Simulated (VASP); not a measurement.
Set up this calculation in VASP 6.6.1, as the native input.

- Task: single point
- Functional: PBEsol
- Potentials or basis: VASP PAW PBE potentials, release 64 (Co, Si)
- Cutoff: 600 eV
- k mesh: 11 × 11 × 11
- Occupations: fermi-dirac, width 0.1 eV
- Spin: no spin polarisation
- Dipole correction: no
- Further INCAR settings: ALGO = Normal; EDIFF = 1e-06; NBANDS = 16

The structure of CoSi2 (fluorite type) lies in POSCAR:

```
CoSi2
1.0
    0.0000000000      2.4658217127      2.4658217127
    2.4658217127      0.0000000000      2.4658217127
    2.4658217127      2.4658217127      0.0000000000
Co Si
1 2
Direct
    0.0000000000      0.0000000000      0.0000000000
    0.2500000000      0.2500000000      0.2500000000
    0.7500000000      0.7500000000      0.7500000000
```

The input as run:

INCAR

```
SYSTEM = CoSi2
ALGO = Normal
EDIFF = 1E-6
ENCUT = 600
GGA = PS
GGA_COMPAT = .FALSE.
ISIF = 2
ISMEAR = -1
LASPH = .TRUE.
LCHARG = .FALSE.
LREAL = .FALSE.
LWAVE = .FALSE.
NBANDS = 16
NELM = 120
PREC = Accurate
SIGMA = 0.1
```

KPOINTS

```
k-points
0
G
  11 11 11
  0 0 0
```

Potentials or basis: VASP PAW PBE potentials, release 64 (Co, Si).

Command:

```sh
$ cat potpaw_PBE.64/Co/POTCAR potpaw_PBE.64/Si/POTCAR > POTCAR
$ mpirun -np 1 vasp_std > vasp.out
```

It gave:

```json
{
 "Pressure": "71.1 GPa",
 "Band gap on the k mesh": "zero (an odd number of electrons rules out a gap without spin polarisation)"
}
```

Caveat: the cell stands under pressure; the PAW data sets were made with another functional, which shifts forces and pressure a little; the run has no spin polarisation.

Run time: 50 s on 1 thread of Intel Xeon 8259CL, with other jobs on the host, peak memory 0.18 GiB.
